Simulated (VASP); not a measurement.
Input of a VASP 6.6.1 run:

Contents of POSCAR:

```
Cd
1.0
    2.9025483332      0.0000000000      0.0000000000
   -1.4512741666      2.5136805923      0.0000000000
    0.0000000000      0.0000000000      5.8665895216
Cd
2
Direct
    0.3333333333      0.6666666667      0.2500000000
    0.6666666667      0.3333333333      0.7500000000
```

Contents of INCAR.step1:

```
SYSTEM = Cd
ALGO = Normal
EDIFF = 1E-4
ENCUT = 520
GGA = PE
ISMEAR = 0
LASPH = .True.
LCHARG = .False.
LREAL = .False.
LWAVE = .True.
NBANDS = 19
NELM = 100
PREC = Accurate
SIGMA = 0.1
```

Contents of INCAR.step2:

```
SYSTEM = Cd
ALGO = Normal
EDIFF = 1E-7
ENCUT = 520
ISIF = 2
ISMEAR = 0
ISTART = 1
LASPH = .True.
LCHARG = .True.
LELF = .True.
LMIXTAU = .True.
LREAL = .False.
LVHAR = .True.
LWAVE = .False.
METAGGA = R2SCAN
NBANDS = 19
NELM = 100
PREC = Accurate
SIGMA = 0.1
```

KPOINTS

```
k-points
0
Gamma
  24 24 10
  0 0 0
```

Potentials or basis: VASP PAW PBE potentials, release 64 (Cd).

Run with:

```sh
$ cat potpaw_PBE.64/Cd/POTCAR > POTCAR
$ cp INCAR.step1 INCAR
$ mpirun -np 1 vasp_std > vasp.out
$ cp INCAR.step2 INCAR
$ mpirun -np 1 vasp_std > vasp.out
```

Q: Predict the band gap on the k mesh.

A: Zero (bands 12 and 13 overlap by 5.03 eV).

Q: What does it give for the pressure?

A: 3.2 GPa.

Stress tensor (GPa, compression positive):
```
4.45 0.00 0.00
0.00 4.45 0.00
0.00 0.00 0.65
```

Caveat: the cell differs from its parent crystal (biaxial strain in the a-b plane: -2.0 %); the cell stands under pressure; the PAW data sets were made with another functional, which shifts forces and pressure a little.

Run time: the r2SCAN single point behind this (2 atoms in its input) took 6.9 min (wall time) on one MPI rank of Intel Xeon 6975P-C (Granite Rapids). The host was shared with other jobs, which can slow a run.
